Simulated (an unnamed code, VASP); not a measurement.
## One calculation of Hf2N, two programs

```xyz
6
Lattice="5.6198 0.0000 0.0000 0.0000 5.2522 0.0000 0.0000 0.0000 3.2006" Properties=species:S:1:pos:R:3 pbc="T T T"
Hf    1.5050    1.6965    0.0000
Hf    4.1148    3.5557    0.0000
Hf    4.3149    0.9296    1.6003
Hf    1.3049    4.3225    1.6003
N     0.0000    0.0000    0.0000
N     2.8099    2.6261    1.6003
```

Change from the starting cell: mode 4 frozen in at -0.205 Å, normal strain along x +0.0700.

Alike in both runs: task single point; functional LDA; k mesh 8 × 8 × 12; occupations gaussian, width 0.15 eV; no spin polarisation.

```csv
,VASP,unnamed code
version,VASP 6.6.1,unnamed code
potentials or method,"VASP PAW LDA potentials, release 64 (Hf_pv, N), cutoff 520 eV","scalar-relativistic, plane waves, PAW"
valence electrons in the cell,50,114
```

The unnamed code gave:

```
gap on the k mesh at the Fermi level (eV)                     : none
pressure (GPa)                                                : -12.8
traceless stress, the component that is largest in VASP (GPa) : -12.22
rms of the force components (eV/Å)                            : 0.299
```

Q: Estimate VASP's values.

A: gap on the k mesh at the Fermi level (eV): none; pressure (GPa): -13.1; traceless stress, the component that is largest in VASP (GPa): -12.23; rms of the force components (eV/Å): 0.305.

LDA's correlation is that of Perdew and Zunger in VASP and of Perdew and Wang (1992) in the unnamed code. Atom by atom the forces differ by 0.006 eV/Å (rms over components). A gap of «none» marks a metal or a gap that the smearing closes. VASP's potentials hold 50 valence electrons a cell and the unnamed code's 114, so a difference there can come from the potentials and not from the codes.

Neither program's run includes spin-orbit coupling.

Time and hardware:

- unnamed code: 52 s of wall time on 4 threads of an Arm Neoverse N1, started by `dft run input.yaml --threads 4 --pin off --max-ram 8192MiB --backend cpu --events-out ev --progress --plain --runs-dir out`.

Each time is that of a single run on a host shared with other jobs, which can slow it. A time includes anything else that the run computed. The unnamed code was a development build.
